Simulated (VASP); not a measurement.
# Li16H (a cell with a defect) in VASP: a series of runs, part 2 of 3

VASP 6.6.1. Earlier steps stand in the parts before.

### Step 3. Single point, PBE+D3(BJ)

The input, INCAR:

```
PREC = Accurate ; ENCUT = 520
EDIFF = 1E-6 ; ISMEAR = -1
SIGMA = 0.1 ; LREAL = Auto
LASPH = True ; NELM = 80
ALGO = Normal ; ISIF = 2
LWAVE = False ; LCHARG = False
GGA = PE ; IVDW = 12
NBANDS = 38
```

The input, KPOINTS:

```
Automatic mesh
0
Gamma
  3 3 3
```

The input, POSCAR:

```
Li16H
1.0
    6.9800000000      0.0000000000      0.0000000000
    0.0000000000      6.9800000000      0.0000000000
    0.0000000000      0.0000000000      6.9800000000
Li H
16 1
Direct
   -0.0080037249      0.0002676218     -0.0058777937
    0.5136412607      0.0001210602     -0.0011371060
    0.0017253582      0.5002176218     -0.0110875358
   -0.0080471347      0.0002696275      0.5058488539
    0.2420971347      0.2373667622      0.2499442693
    0.4823627507      0.5001911175      0.0133823782
    0.5135929799      0.0001224928      0.5010108883
    0.7513414040      0.2538458453      0.2498978510
    0.0016173352      0.5002202006      0.5111398281
    0.2420704871      0.7628210602      0.2499438395
    0.2621146132      0.2408197708      0.7499485673
    0.4823181948      0.5001911175      0.4865710602
    0.7513349570      0.7463389685      0.2498968481
    0.7533617479      0.2773743553      0.7499018625
    0.2621174785      0.7592674785      0.7499478510
    0.7535048711      0.7226624642      0.7498989971
    0.8925627507      0.4997681948      0.7500939828
```

Potentials or basis: VASP PAW PBE potentials, release 64 (Li_sv, H).

Launch:

```sh
$ cat potpaw_PBE.64/Li_sv/POTCAR potpaw_PBE.64/H/POTCAR > POTCAR
$ mpirun -np 1 vasp_std > vasp.out
```

OUTCAR:

```text
PREC = Accurate
   ENCUT = 520
   EDIFF = 1E-6
   ISMEAR = -1
   LREAL = Auto
   LASPH = True
   NELM = 80
   ISIF = 2
   GGA = PE
   IVDW = 12
 IVDW          = 12

 ion  position               nearest neighbor table
   1  0.992  0.000  0.994-
   2  0.514  0.000  0.999-
   3  0.002  0.500  0.989-
   4  0.992  0.000  0.506-
   5  0.242  0.237  0.250-
   6  0.482  0.500  0.013-
[... 9 lines left out ...]
  16  0.754  0.723  0.750-
  17  0.893  0.500  0.750-

  LATTYP: Found a simple cubic cell.
 ALAT       =     6.9800000000

  Lattice vectors:

 A1 = (   6.9800000000,   0.0000000000,   0.0000000000)
 A2 = (   0.0000000000,   6.9800000000,   0.0000000000)
 A3 = (   0.0000000000,   0.0000000000,   6.9800000000)

Analysis of symmetry for initial positions (statically):
=====================================================================
 Subroutine PRICEL returns:
 Original cell was already a primitive cell.

 Routine SETGRP: Setting up the symmetry group for a
 simple cubic supercell.

 Subroutine GETGRP returns: Found  1 space group operations
 (whereof  1 operations were pure point group operations)
 out of a pool of 48 trial point group operations.

The static configuration has the point symmetry C_1 .

Analysis of symmetry for dynamics (positions and initial velocities):
=====================================================================
 Subroutine PRICEL returns:
 Original cell was already a primitive cell.

 Routine SETGRP: Setting up the symmetry group for a
 simple cubic supercell.

 Subroutine GETGRP returns: Found  1 space group operations
 (whereof  1 operations were pure point group operations)
 out of a pool of 48 trial point group operations.

The dynamic configuration has the point symmetry C_1 .

 Subroutine INISYM returns: Found  1 space group operations
 (whereof  1 operations are pure point group operations),
 and found     1 'primitive' translations

----------------------------------------------------------------------------------------

                                     Primitive cell

  volume of cell :     340.0684

  direct lattice vectors                    reciprocal lattice vectors
     6.980000000  0.000000000  0.000000000     0.143266476  0.000000000  0.000000000
     0.000000000  6.980000000  0.000000000     0.000000000  0.143266476  0.000000000
     0.000000000  0.000000000  6.980000000     0.000000000  0.000000000  0.143266476

  length of vectors
     6.980000000  6.980000000  6.980000000     0.143266476  0.143266476  0.143266476

  position of ions in fractional coordinates (direct lattice)
     0.991996275  0.000267622  0.994122206
     0.513641261  0.000121060  0.998862894
     0.001725358  0.500217622  0.988912464
     0.991952865  0.000269628  0.505848854
     0.242097135  0.237366762  0.249944269
     0.482362751  0.500191118  0.013382378
[... 9 lines left out ...]
     0.753504871  0.722662464  0.749898997
     0.892562751  0.499768195  0.750093983

  ion indices of the primitive-cell ions
   primitive index   ion index
[... 48 lines left out ...]
  0.000000  0.333333  0.000000      2.000000
  0.000000  0.000000  0.333333      2.000000
  0.333333  0.333333  0.000000      2.000000
  0.000000  0.333333  0.333333      2.000000
  0.333333  0.000000  0.333333      2.000000
 -0.333333  0.333333  0.000000      2.000000
 -0.333333  0.000000  0.333333      2.000000
  0.000000 -0.333333  0.333333      2.000000
  0.333333  0.333333  0.333333      2.000000
 -0.333333  0.333333  0.333333      2.000000
 -0.333333 -0.333333  0.333333      2.000000
  0.333333 -0.333333  0.333333      2.000000
   k-points           NKPTS =     14   k-points in BZ     NKDIM =     14   number of bands    NBANDS=     38
   number of dos      NEDOS =    301   number of ions     NIONS =     17
   total plane-waves  NPLWV = 157464
   dimension x,y,z NGX =    54 NGY =   54 NGZ =   54
   dimension x,y,z NGXF=   108 NGYF=  108 NGZF=  108
   ions per type =              16   1
   NGX,Y,Z   is equivalent  to a cutoff of  12.86, 12.86, 12.86 a.u.
   NGXF,Y,Z  is equivalent  to a cutoff of  25.72, 25.72, 25.72 a.u.
 SYSTEM =  unknown system
   PREC   = accura    normal or accurate (medium, high low for compatibility)
   ISTART =      0    job   : 0-new  1-cont  2-samecut
   ICHARG =      2    charge: 1-file 2-atom 10-const
   ISPIN  =      1    spin polarized calculation?
   LNONCOLLINEAR =      F non collinear calculations
   LSORBIT =      F    spin-orbit coupling
   LASPH  =      T    aspherical Exc in radial PAW
   ENCUT  =  520.0 eV  38.22 Ry    6.18 a.u.  12.98 12.98 12.98*2*pi/ulx,y,z
   NELM   =     80;   NELMIN=  2; NELMDL= -5     # of ELM steps
   EDIFF  = 0.1E-05   stopping-criterion for ELM
   LREAL  =      T    real-space projection
   EDIFFG = 0.1E-04   stopping-criterion for IOM
   NSW    =      0    number of steps for IOM
   IBRION =     -1    ionic relax: 0-MD 1-quasi-New 2-CG
   NFREE  =      0    steps in history (QN), initial steepest desc. (CG)
   ISIF   =      2    stress and relaxation
   ISYM   =      2    0-nonsym 1-usesym 2-fastsym
   POTIM  = 0.5000    time-step for ionic-motion
   TEBEG  =    0.0;   TEEND  =   0.0 temperature during run
   PSTRESS=    0.0 pullay stress
   NELECT =      49.0000    total number of electrons
   NUPDOWN=      -1.0000    fix difference up-down
   EMIN   =  10.00;   EMAX   =-10.00  energy-range for DOS
   EFERMI =   0.00;   METHOD = LEGACY
   ISMEAR =    -1;   SIGMA  =   0.10  broadening in eV -4-tet -1-fermi 0-gaus
   EFERMI_NEDOS =   21; number of points for ismear=-14 and -15
   IALGO  =     38    algorithm
   IMIX   =      4    mixing-type and parameters
     AMIX     =   0.40;   BMIX     =  1.00
     AMIX_MAG =   1.60;   BMIX_MAG =  1.00
  volume/ion in A,a.u.               =      20.00       134.99
  Fermi-wavevector in a.u.,A,eV,Ry     =   0.858258  1.621873 10.022155  0.736608
  Thomas-Fermi vector in A             =   1.975436
   LORBIT       =      0    0 simple, 1 ext, 2 COOP (PROOUT), +10 PAW based schemes
   GGA     = PE    functional components
   LHFCALC =     F    Hartree Fock is set to
   AEXX    =    0.0000 exact exchange contribution
   IVDW    =    12    specifies the selected vdW correction
   LEPSILON=     F    determine dielectric tensor
   LRPA    =     F    only Hartree local field effects (RPA)
 non-spin polarized calculation
  energy-cutoff  :      520.00
  volume of cell :      340.07
 maximum number of plane-waves:      9180
 NGX is ok and might be reduce to    54

 number of electron      48.9999977 magnetization

 Free energy of the ion-electron system (eV)
  ---------------------------------------------------
  ext. energy  EPLUGINS =         0.00000000
  ---------------------------------------------------
  free energy    TOTEN  =       -34.38519785 eV

  energy without entropy =      -34.10635886  energy(sigma->0) =      -34.24577835

 E-fermi :   0.4897     XC(G=0):  -6.9658

 val. band max:        0.4757583661   @ k =  -0.3333   0.3333   0.0000
 cond. band min:       0.5024689961   @ k =   0.3333   0.0000   0.3333
 fundamental gap:      0.0267106299
 Fermi energy:         0.4897307176

 k-point     1 :       0.0000    0.0000    0.0000
  band No.  band energies     occupation
      1     -46.1752      2.00000
      2     -46.1732      2.00000
      3     -46.1174      2.00000
      4     -46.1157      2.00000
      5     -46.0748      2.00000
      6     -46.0727      2.00000
[... 535 lines left out ...]
     35       3.6743      0.00000
     36       3.7945      0.00000
 [bands above 36 left out]

------------------------ aborting loop because EDIFF is reached ----------------------------------------

 Edisp (eV)   -2.66112

 E8    (eV) :    -1.1001

  FORCE on cell =-STRESS in cart. coord.  units (eV):
  Direction    XX          YY          ZZ          XY          YZ          ZX
  --------------------------------------------------------------------------------------
  -------------------------------------------------------------------------------------
  Total      -4.17178    -3.95108    -4.03196     0.00409    -0.00080    -0.00129
  in kB     -19.65465   -18.61488   -18.99592     0.01927    -0.00375    -0.00608
  external pressure =      -19.09 kB  Pullay stress =        0.00 kB

 VOLUME and BASIS-vectors are now :
 -----------------------------------------------------------------------------
  energy-cutoff  :      520.00
  volume of cell :      340.07
      direct lattice vectors                 reciprocal lattice vectors
     6.980000000  0.000000000  0.000000000     0.143266476  0.000000000  0.000000000
     0.000000000  6.980000000  0.000000000     0.000000000  0.143266476  0.000000000
     0.000000000  0.000000000  6.980000000     0.000000000  0.000000000  0.143266476

 POSITION                                       TOTAL-FORCE (eV/Angst)
 -----------------------------------------------------------------------------------
      6.92413      0.00187      6.93897         0.005401     -0.002378      0.000979
      3.58522      0.00085      6.97206         0.006408     -0.001121      0.004529
      0.01204      3.49152      6.90261         0.001405     -0.001674     -0.010057
      6.92383      0.00188      3.53083         0.005699     -0.002555     -0.002086
      1.68984      1.65682      1.74461        -0.005020      0.002796      0.001220
      3.36689      3.49133      0.09341         0.005395     -0.001252      0.007419
[... 9 lines left out ...]
      5.25946      5.04418      5.23429        -0.008709      0.007065      0.000936
      6.23009      3.48838      5.23566         0.005532      0.005066     -0.001594
 -----------------------------------------------------------------------------------
    total drift:                                0.010094     -0.003447     -0.000433

  FREE ENERGIE OF THE ION-ELECTRON SYSTEM (eV)
  ---------------------------------------------------
  free  energy   TOTEN  =       -37.0463211108 eV

  energy  without entropy=      -36.7674821192  energy(sigma->0) =      -36.90690162
```

Run time: 3.3 min. Hardware: 1 thread of AMD EPYC 7R13 (Zen 3), shared host; peak memory 0.37 GiB.

Results:

* Free energy: -37.0463 eV
* Largest force: 0.012 eV/Å
* Band gap on the k mesh: zero (an odd number of electrons rules out a gap without spin polarisation)
* Dispersion energy per atom: -0.157 eV

Forces on the atoms (eV/Å):
```
Li   0.005 -0.002  0.001
Li   0.006 -0.001  0.005
Li   0.001 -0.002 -0.010
Li   0.006 -0.003 -0.002
Li  -0.005  0.003  0.001
Li   0.005 -0.001  0.007
Li   0.007 -0.001 -0.005
Li  -0.005  0.003  0.001
Li   0.002 -0.002  0.008
Li  -0.005 -0.001  0.001
Li  -0.003 -0.002  0.000
Li   0.005 -0.002 -0.008
Li  -0.005  0.000  0.000
Li  -0.010 -0.007  0.001
Li  -0.003  0.006  0.000
Li  -0.009  0.007  0.001
H    0.006  0.005 -0.002
```

Levels at points of the mesh, in eV from the Fermi level:
| k point | band 22 | band 23 | band 24 | band 25 | band 26 | band 27 |
| --- | --- | --- | --- | --- | --- | --- |
| (0.00, 0.00, 0.00) | -1.09 | -1.04 | -0.31 | 0.27 | 0.28 | 0.29 |

Caveat: the cutoff is under 1.25 times the usual one of these potentials, so pressure, stress and relaxed cells hold a basis-set (Pulay) error.

### Step 4. Single point, PBE+D3(BJ)

The input, INCAR:

```
ALGO = Normal
EDIFF = 1E-7
ENCUT = 520
GGA = PE
ISIF = 2
ISMEAR = -1
IVDW = 12
LASPH = True
LCHARG = False
LREAL = Auto
LWAVE = False
NBANDS = 38
NELM = 100
PREC = Accurate
SIGMA = 0.1
```

The input, KPOINTS:

```
k-points
0
Gamma
  3 3 3
```

The input, POSCAR:

```
Li16H
1.0
    6.9800000000      0.0000000000      0.0000000000
    0.0000000000      6.9800000000      0.0000000000
    0.0000000000      0.0000000000      6.9800000000
Li H
16 1
Direct
   -0.0074978510      0.0029446991      0.0002431232
    0.5119617479     -0.0009674785     -0.0112630372
    0.0006982808      0.4995697708      0.0021461318
   -0.0075146132      0.0029414040      0.4997700573
    0.2510080229      0.2375959885      0.2500156160
    0.4856214900      0.5034169054      0.0098336676
    0.5119766476     -0.0009706304      0.5112759312
    0.7413448424      0.2505730659      0.2500014327
    0.0006843840      0.4995730659      0.4978643266
    0.2475088825      0.7652932665      0.2500123209
    0.2534989971      0.2475508596      0.7499959885
    0.4856376791      0.5034210602      0.4901792264
    0.7458819484      0.7514641834      0.2499981375
    0.7606832378      0.2816746418      0.7500111748
    0.2477489971      0.7537005731      0.7499995702
    0.7636203438      0.7219134670      0.7500146132
    0.9168229226      0.5013260745      0.7500074499
```

Launch:

```sh
$ cat potpaw_PBE.64/Li_sv/POTCAR potpaw_PBE.64/H/POTCAR > POTCAR
$ mpirun -np 1 vasp_std > vasp.out
```

Run time: 4 min. Hardware: 1 thread of AMD EPYC 7R13 (Zen 3), shared host; peak memory 0.37 GiB.

It converged, with:

```yaml
Free_energy: -37.0450 eV
Largest_force: 0.006 eV/Å
Band_gap_on_the_k_mesh: zero (an odd number of electrons rules out a gap without spin polarisation)
Dispersion_energy_per_atom: -0.157 eV
```

Forces in eV/Å, atoms in the order of the input:
```
Li   0.000 -0.002 -0.001
Li   0.001  0.003 -0.001
Li   0.001  0.001 -0.001
Li   0.000 -0.002  0.002
Li   0.001  0.004  0.000
Li  -0.002 -0.004  0.002
Li   0.001  0.003  0.002
Li   0.002 -0.001  0.000
Li   0.001  0.001  0.000
Li  -0.001  0.000  0.000
Li  -0.002  0.000  0.000
Li  -0.002 -0.004 -0.002
Li  -0.005  0.003  0.000
Li   0.005 -0.001  0.000
Li   0.000  0.002  0.000
Li  -0.002 -0.003  0.000
H    0.003 -0.002  0.000
```

Levels at points of the mesh, in eV from the Fermi level:
```csv
k point,band 20,band 21,band 22,band 23,band 24,band 25,band 26,band 27,band 28,band 29
"(0.00, 0.00, 0.00)",-1.12,-1.12,-1.10,-1.05,-0.31,0.26,0.28,0.28,0.28,0.29
```

Caveat: the cutoff is under 1.25 times the usual one of these potentials, so pressure, stress and relaxed cells hold a basis-set (Pulay) error.

(Continued in part 3 of 3.)

The gap in the log of VASP goes by the Fermi energy; the results here count the filled bands.